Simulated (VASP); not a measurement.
A run of VASP 6.6.1 is set up as follows.

Contents of INCAR:

```
SYSTEM = In
  ALGO = Normal
  EDIFF = 1E-7
  ENCUT = 520
  GGA = PE
  ISIF = 2
  ISMEAR = -1
  LASPH = .True.
  LCHARG = .False.
  LREAL = .False.
  LWAVE = .False.
  NBANDS = 12
  NELM = 100
  PREC = Accurate
  SIGMA = 0.05
```

KPOINTS

```
k-points
0
Gamma
  13 13 13
  0 0 0
```

Contents of POSCAR:

```
In
1.0
    3.0983401204      0.0000000000      0.0000000000
    0.0000000000      3.0983401204      0.0000000000
    0.0000000000      0.0000000000      3.0983401204
In
1
Direct
    0.0000000000      0.0000000000      0.0000000000
```

Potentials or basis: VASP PAW PBE potentials, release 64 (In_d).

Launch:

```console
$ cat potpaw_PBE.64/In_d/POTCAR > POTCAR
$ mpirun -np 1 vasp_std > vasp.out
```

Q: Estimate the pressure.

A: -0.1 GPa.

Q: Estimate the band gap on the k mesh.

A: Zero (an odd number of electrons rules out a gap without spin polarisation).

Caveat: spin-orbit coupling is left out, which moves the levels of the heavy elements.

Run time: the PBE single point behind this needed 8.5 s on one MPI rank of AMD EPYC 9R45 (Zen 5). The host was shared, so the time is rough.
